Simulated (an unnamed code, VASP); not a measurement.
# Two plane-wave programs on CsH

```
CELL_PARAMETERS angstrom
2.38857 -5.98212 0.00000
2.38857 5.98212 0.00000
0.00000 0.00000 4.53277
ATOMIC_POSITIONS crystal
Cs 0.13756 0.86244 0.25000
Cs 0.86244 0.13756 0.75000
H 0.41920 0.58080 0.25000
H 0.58080 0.41920 0.75000
```

Change from the starting cell: species swapped into the ScGa type (Cmcm, No. 63).

Alike in both runs: task single point; functional PBE; k mesh 4 × 4 × 4; occupations gaussian, width 0.1 eV; no spin polarisation.

|  | VASP | unnamed code |
| --- | --- | --- |
| version | VASP 6.6.1 | unnamed code |
| potentials or method | VASP PAW PBE potentials, release 64 (Cs_sv, H), cutoff 520 eV | scalar-relativistic, plane waves, PAW |
| valence electrons in the cell | 20 | 20 |

```csv
,VASP,unnamed code,unnamed code less VASP
gap on the k mesh at the Fermi level (eV),1.49,1.51,+0.014
least direct gap on the mesh (eV),1.49,1.51,+0.014
pressure (GPa),-0.8,-0.8,-0.01
"traceless stress, the component that is largest in VASP (GPa)",-2.96,-2.96,+0.005
rms of the force components (eV/Å),0.268,0.268,+0.0005
```

Atom by atom the forces differ by 0.001 eV/Å (rms over components). The functional is the same, so the differences come from potentials, cutoffs and numerics.

Neither program's run includes spin-orbit coupling.

Run times:

|  | VASP | unnamed code |
| --- | --- | --- |
| wall time | not given | 1.4 s |
| run on | 1 core | 1 thread |
| processor | Intel Xeon 8259CL | Intel Xeon 6975P-C (Granite Rapids) |
| launch command | `mpirun -np 1 vasp_std > vasp.out` | `dft run input.yaml --threads 1 --pin off --max-ram 2048MiB --backend cpu --events-out ev --progress --plain --runs-dir out` |

Each run was timed once on a host shared with other jobs, which can slow it. A time includes anything else that the run computed. The unnamed code was a development build.
